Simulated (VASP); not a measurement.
# Si7Ni13 in VASP: relaxation of the atoms with PBEsol

Aim: the relaxation of the atoms of Si7Ni13 with PBEsol.

Program: VASP 6.6.1. These are calculated values, not measurements. Logs are shortened: lines on timing, memory, paths and dates and some standing lists are left out, and cuts for length are marked.

### Step 1. The cell of the first run

The cell holds a slab with vacuum, 20 atoms: a = 3.868 Å, b = 3.868 Å, c = 29.751 Å, α = 90.00°, β = 90.00°, γ = 120.00°.

### Step 2. Relaxation of the atoms, PBEsol

Contents of INCAR:

```
SYSTEM = Si7Ni13
ALGO     = Normal         ! electronic algorithm
DIPOL    = 0.5 0.5 0.500
EDIFF    = 1E-6           ! SCF threshold, eV
EDIFFG   = -0.02          ! ionic threshold
ENCUT    = 520            ! plane-wave cutoff, eV
GGA      = PS             ! functional
IBRION   = 2              ! ionic algorithm
IDIPOL   = 3            
ISIF     = 2              ! what is computed and relaxed
ISMEAR   = 0              ! smearing method
LASPH    = .True.         ! aspherical terms in the spheres
LCHARG   = .False.        ! write CHGCAR
LDIPOL   = .True.       
LREAL    = Auto         
LUSENCCL = .False.      
LWAVE    = .False.        ! write WAVECAR
NELM     = 100            ! most SCF steps
NSW      = 80             ! ionic steps
PREC     = Accurate       ! precision mode
SIGMA    = 0.1            ! smearing width, eV
```

Contents of KPOINTS:

```
k-points
0
Gamma
  9 9 1
  0 0 0
```

Contents of POSCAR:

```
Si7Ni13
1.0
    3.8684636528      0.0000000000      0.0000000000
   -1.9342318264      3.3501877970      0.0000000000
    0.0000000000      0.0000000000     29.7509557750
Si Ni
7 13
Direct
    0.6666666667      0.3333333333      0.2520927414
    0.3333333333      0.6666666667      0.3347284943
    0.6666666667      0.3333333333      0.4173642471
    0.3333333333      0.6666666667      0.5000000000
    0.6666666667      0.3333333333      0.5826357529
    0.3333333333      0.6666666667      0.6652715057
    0.6666666667      0.3333333333      0.7479072586
    0.3333333333      0.6666666667      0.2520927414
    0.0000000000      0.0000000000      0.2934106178
    0.6666666667      0.3333333333      0.3347284943
    0.0000000000      0.0000000000      0.3760463707
    0.3333333333      0.6666666667      0.4173642471
    0.0000000000      0.0000000000      0.4586821236
    0.6666666667      0.3333333333      0.5000000000
    0.0000000000      0.0000000000      0.5413178764
    0.3333333333      0.6666666667      0.5826357529
    0.0000000000      0.0000000000      0.6239536293
    0.6666666667      0.3333333333      0.6652715057
    0.0000000000      0.0000000000      0.7065893822
    0.3333333333      0.6666666667      0.7479072586
```

Potentials or basis: VASP PAW PBE potentials, release 64 (Si, Ni).

Run with:

```bash
$ cat potpaw_PBE.64/Si/POTCAR potpaw_PBE.64/Ni/POTCAR > POTCAR
$ mpirun -np 1 vasp_std > vasp.out
```

OUTCAR:

```text
SYSTEM = Si7Ni13
   EDIFF = 1E-6
   EDIFFG = -0.02
   ENCUT = 520
   GGA = PS
   IBRION = 2
   ISIF = 2
   ISMEAR = 0
   LASPH = .True.
   LREAL = Auto
   NELM = 100
   NSW = 80
   PREC = Accurate

 ion  position               nearest neighbor table
   1  0.667  0.333  0.252-   8 2.23   8 2.23   8 2.23  10 2.46   9 2.55   9 2.55   9 2.55
   2  0.333  0.667  0.335-  10 2.23  10 2.23  10 2.23  12 2.46   8 2.46  11 2.55  11 2.55  11 2.55
                             9 2.55   9 2.55   9 2.55
   3  0.667  0.333  0.417-  12 2.23  12 2.23  12 2.23  10 2.46  14 2.46  11 2.55  11 2.55  11 2.55
                            13 2.55  13 2.55  13 2.55
   4  0.333  0.667  0.500-  14 2.23  14 2.23  14 2.23  16 2.46  12 2.46  13 2.55  15 2.55  15 2.55
                            13 2.55  15 2.55  13 2.55
   5  0.667  0.333  0.583-  16 2.23  16 2.23  16 2.23  18 2.46  14 2.46  17 2.55  17 2.55  17 2.55
                            15 2.55  15 2.55  15 2.55
   6  0.333  0.667  0.665-  18 2.23  18 2.23  18 2.23  16 2.46  20 2.46  17 2.55  17 2.55  17 2.55
                            19 2.55  19 2.55  19 2.55
   7  0.667  0.333  0.748-  20 2.23  20 2.23  20 2.23  18 2.46  19 2.55  19 2.55  19 2.55
   8  0.333  0.667  0.252-   1 2.23   1 2.23   1 2.23   2 2.46   9 2.55   9 2.55   9 2.55
   9  0.000  0.000  0.293-  11 2.46   8 2.55   1 2.55   1 2.55   8 2.55   1 2.55   8 2.55  10 2.55
                             2 2.55   2 2.55  10 2.55   2 2.55  10 2.55
  10  0.667  0.333  0.335-   2 2.23   2 2.23   2 2.23   3 2.46   1 2.46  11 2.55  11 2.55  11 2.55
                             9 2.55   9 2.55   9 2.55
  11  0.000  0.000  0.376-  13 2.46   9 2.46  12 2.55   3 2.55   2 2.55  10 2.55   3 2.55  12 2.55
                             2 2.55  10 2.55  12 2.55   3 2.55   2 2.55  10 2.55
  12  0.333  0.667  0.417-   3 2.23   3 2.23   3 2.23   2 2.46   4 2.46  11 2.55  11 2.55  11 2.55
                            13 2.55  13 2.55  13 2.55
  13  0.000  0.000  0.459-  15 2.46  11 2.46  14 2.55   4 2.55  14 2.55   4 2.55  14 2.55   4 2.55
                             3 2.55  12 2.55   3 2.55  12 2.55   3 2.55  12 2.55
  14  0.667  0.333  0.500-   4 2.23   4 2.23   4 2.23   5 2.46   3 2.46  15 2.55  13 2.55  13 2.55
                            15 2.55  13 2.55  15 2.55
  15  0.000  0.000  0.541-  13 2.46  17 2.46  14 2.55   4 2.55  14 2.55   4 2.55  14 2.55   4 2.55
                            16 2.55   5 2.55   5 2.55  16 2.55   5 2.55  16 2.55
  16  0.333  0.667  0.583-   5 2.23   5 2.23   5 2.23   6 2.46   4 2.46  17 2.55  17 2.55  17 2.55
                            15 2.55  15 2.55  15 2.55
  17  0.000  0.000  0.624-  15 2.46  19 2.46  16 2.55   5 2.55  18 2.55   6 2.55   5 2.55  16 2.55
                             6 2.55  18 2.55  16 2.55   5 2.55   6 2.55  18 2.55
  18  0.667  0.333  0.665-   6 2.23   6 2.23   6 2.23   5 2.46   7 2.46  17 2.55  17 2.55  17 2.55
                            19 2.55  19 2.55  19 2.55
  19  0.000  0.000  0.707-  17 2.46   7 2.55  20 2.55   7 2.55  20 2.55   7 2.55  20 2.55  18 2.55
                             6 2.55   6 2.55  18 2.55   6 2.55  18 2.55
  20  0.333  0.667  0.748-   7 2.23   7 2.23   7 2.23   6 2.46  19 2.55  19 2.55  19 2.55

  LATTYP: Found a hexagonal cell.
 ALAT       =     3.8684636528
[... 215 lines left out ...]
  Total       -2.2292952     -2.2292952     -2.9278693      0.0000000     -0.0000000     -0.0000000
  in kB       -9.2633820     -9.2633820    -12.1661641      0.0000000     -0.0000000     -0.0000000
  external PRESSURE =     -10.2309761 kB  Pullay stress =       0.0000000 kB
[... 143 lines left out ...]
  FREE ENERGIE OF THE ION-ELECTRON SYSTEM (eV)
  ---------------------------------------------------
  free  energy   TOTEN  =      -128.8574900249 eV

  energy  without entropy=     -128.8022828833  energy(sigma->0) =     -128.82988645

[... ionic steps 4 to 11 ...]

--------------------------------------- Ionic step       12  -------------------------------------------

 number of electron     157.9999991 magnetization

------------------------ aborting loop because EDIFF is reached ----------------------------------------
[... 49 lines left out ...]
--------------------------------------- Ionic step       13  -------------------------------------------

 number of electron     157.9999990 magnetization

 dipolmoment           0.000000      0.000000      0.000000 electrons x Angstroem

------------------------ aborting loop because EDIFF is reached ----------------------------------------

  FORCE on cell =-STRESS in cart. coord.  units (eV):
  Direction    XX          YY          ZZ          XY          YZ          ZX
  --------------------------------------------------------------------------------------
  -------------------------------------------------------------------------------------
  Total        0.3297059      0.3297059     -0.4305405      0.0000000     -0.0000000      0.0000000
  in kB        1.3700258      1.3700258     -1.7890234      0.0000000     -0.0000000      0.0000000
  external PRESSURE =       0.3170094 kB  Pullay stress =       0.0000000 kB
[... 41 lines left out ...]
--------------------------------------- Ionic step       14  -------------------------------------------

 number of electron     158.0000013 magnetization

 dipolmoment           0.000000      0.000000     -0.000000 electrons x Angstroem

 Free energy of the ion-electron system (eV)
  ---------------------------------------------------
  ext. energy  EPLUGINS =         0.00000000
  ---------------------------------------------------
  free energy    TOTEN  =      -128.92316886 eV

  energy without entropy =     -128.87918749  energy(sigma->0) =     -128.90117817

 E-fermi :   4.3589     XC(G=0):  -7.8948

 val. band max:        4.3303256198   @ k =   0.2222   0.2222   0.0000
 cond. band min:       4.3756168696   @ k =   0.2222   0.1111   0.0000
 fundamental gap:      0.0452912498
 Fermi energy:         4.3589152969

 k-point     1 :       0.0000    0.0000    0.0000
  band No.  band energies     occupation
      1      -8.3493      2.00000
      2      -8.0571      2.00000
      3      -7.5237      2.00000
      4      -6.6846      2.00000
      5      -5.6310      2.00000
      6      -4.5887      2.00000
[... 1117 lines left out ...]
     90       6.9095      0.00000
     91       8.0635      0.00000
 [bands above 91 left out]

------------------------ aborting loop because EDIFF is reached ----------------------------------------

 vacuum level on the upper side and lower side of the slab       (xc-potential included)        -0.013        -0.013

  FORCE on cell =-STRESS in cart. coord.  units (eV):
  Direction    XX          YY          ZZ          XY          YZ          ZX
  --------------------------------------------------------------------------------------
  -------------------------------------------------------------------------------------
  Total        0.3212746      0.3212746     -0.4209435      0.0000000      0.0000000     -0.0000000
  in kB        1.3349912      1.3349912     -1.7491448      0.0000000      0.0000000     -0.0000000
  external PRESSURE =       0.3069459 kB  Pullay stress =       0.0000000 kB
[... 35 lines left out ...]
  FREE ENERGIE OF THE ION-ELECTRON SYSTEM (eV)
  ---------------------------------------------------
  free  energy   TOTEN  =      -128.9231688568 eV

  energy  without entropy=     -128.8791874855  energy(sigma->0) =     -128.90117817

 reached required accuracy - stopping structural energy minimisation

 vacuum level on the upper side and lower side of the slab         8.782         8.782
```

OSZICAR:

```text
N       E                     dE             d eps       ncg     rms          rms(c)
DAV:   1     0.131256997779E+04    0.13126E+04   -0.69270E+04  2256   0.188E+03
DAV:   2     0.126992464784E+02   -0.12999E+04   -0.12519E+04  2256   0.432E+02
DAV:   3    -0.139285698836E+03   -0.15198E+03   -0.14412E+03  2390   0.192E+02
DAV:   4    -0.147208207926E+03   -0.79225E+01   -0.77682E+01  2704   0.414E+01
[... 203 lines left out ...]
DAV:   6    -0.128923201926E+03    0.39194E-05   -0.21944E-04  3378   0.265E-01    0.674E-02
DAV:   7    -0.128923176296E+03    0.25630E-04   -0.14685E-04  3200   0.248E-01    0.322E-02
DAV:   8    -0.128923171439E+03    0.48566E-05   -0.39060E-05  3250   0.102E-01    0.167E-02
DAV:   9    -0.128923169708E+03    0.17313E-05   -0.12195E-05  2794   0.610E-02    0.956E-03
DAV:  10    -0.128923168857E+03    0.85139E-06   -0.34323E-06  1640   0.322E-02
  14 F= -.12892317E+03 E0= -.12890118E+03  d E =-.533273E-03
```

CONTCAR:

```text
Si7Ni13
    1.000000000000000
     3.8684636528000000    0.0000000000000000    0.0000000000000000
    -1.9342318264000000    3.3501877969999998    0.0000000000000000
     0.0000000000000000    0.0000000000000000   29.7509557750000013
  Si              Ni
     7    13
Direct
     0.6666666667000030    0.3333333332999970    0.2580990368307058
     0.3333333332999970    0.6666666667000030    0.3339648949673011
     0.6666666667000030    0.3333333332999970    0.4183357955743414
     0.3333333332999970    0.6666666667000030    0.5000000000000000
     0.6666666667000030    0.3333333332999970    0.5816642044256586
     0.3333333332999970    0.6666666667000030    0.6660351050326992
[... 12 lines left out ...]
     1.0000000000000000    0.0000000000000000    0.7114790602704213
     0.3333333332999970    0.6666666667000030    0.7461896476148392

  0.00000000E+00  0.00000000E+00  0.00000000E+00
  0.00000000E+00  0.00000000E+00  0.00000000E+00
  0.00000000E+00  0.00000000E+00  0.00000000E+00
  0.00000000E+00  0.00000000E+00  0.00000000E+00
  0.00000000E+00  0.00000000E+00  0.00000000E+00
  0.00000000E+00  0.00000000E+00  0.00000000E+00
[... 12 lines left out ...]
  0.00000000E+00  0.00000000E+00  0.00000000E+00
  0.00000000E+00  0.00000000E+00  0.00000000E+00
```

Run time: 46 min. Hardware: 1 × NVIDIA H100 80GB with 1 thread of Intel Xeon Platinum 8481C at 2.70GHz (Sapphire Rapids), shared host; peak memory 1.5 GiB.

Results:

```yaml
Free_energy: -128.9232 eV
Energy_gained_by_relaxing: 18.8 meV/atom
Ionic_steps: 14
Largest_force_after_relaxing: 0.020 eV/Å
Band_gap_on_the_k_mesh: zero (bands 79 and 80 overlap by 3.24 eV)
```

Forces on the atoms (eV/Å):
```
Si   0.000  0.000  0.005
Si   0.000  0.000  0.008
Si   0.000  0.000  0.003
Si   0.000  0.000  0.000
Si   0.000  0.000 -0.003
Si   0.000  0.000 -0.008
Si   0.000  0.000 -0.005
Ni   0.000  0.000 -0.007
Ni   0.000  0.000  0.020
Ni   0.000  0.000  0.005
Ni   0.000  0.000  0.003
Ni   0.000  0.000  0.008
Ni   0.000  0.000 -0.010
Ni   0.000  0.000  0.000
Ni   0.000  0.000  0.010
Ni   0.000  0.000 -0.008
Ni   0.000  0.000 -0.003
Ni   0.000  0.000 -0.005
Ni   0.000  0.000 -0.020
Ni   0.000  0.000  0.007
```

The path:
```
step  energy change (eV)  largest force (eV/Å)  pressure (GPa)
   1              0.0000                1.1551           -1.02
   2             -0.1890                0.7102           -0.83
   3             -0.3102                0.4776           -0.13
   4             -0.3134                0.4431           -0.29
   5             -0.3485                0.2006           -0.16
   6             -0.3603                0.2492           -0.02
   7             -0.3687                0.0701           -0.06
   8             -0.3689                0.0708           -0.01
   9             -0.3719                0.0523           -0.05
  10             -0.3739                0.0621           -0.04
  11             -0.3752                0.0356            0.01
  12             -0.3754                0.0286            0.00
  13             -0.3754                0.0291            0.03
  14             -0.3759                0.0195            0.03
```

Final structure:
```
Si Ni
1.0
     3.86846    0.00000    0.00000
    -1.93423    3.35019    0.00000
     0.00000    0.00000   29.75096
Si Ni
7 13
Direct
  0.66667 0.33333 0.25810
  0.33333 0.66667 0.33396
  0.66667 0.33333 0.41834
  0.33333 0.66667 0.50000
  0.66667 0.33333 0.58166
  0.33333 0.66667 0.66604
  0.66667 0.33333 0.74190
  0.33333 0.66667 0.25381
  0.00000 0.00000 0.28852
  0.66667 0.33333 0.33578
  0.00000 0.00000 0.37430
  0.33333 0.66667 0.41581
  0.00000 0.00000 0.45815
  0.66667 0.33333 0.50000
  0.00000 0.00000 0.54185
  0.33333 0.66667 0.58419
  0.00000 0.00000 0.62570
  0.66667 0.33333 0.66422
  0.00000 0.00000 0.71148
  0.33333 0.66667 0.74619
```

Caveat: the PAW data sets were made with another functional, which shifts forces and pressure a little. Spin polarisation is off, so any magnetic state and its effect on volume and gap are missing.

The gap in the log of VASP goes by the Fermi energy; the results here count the filled bands.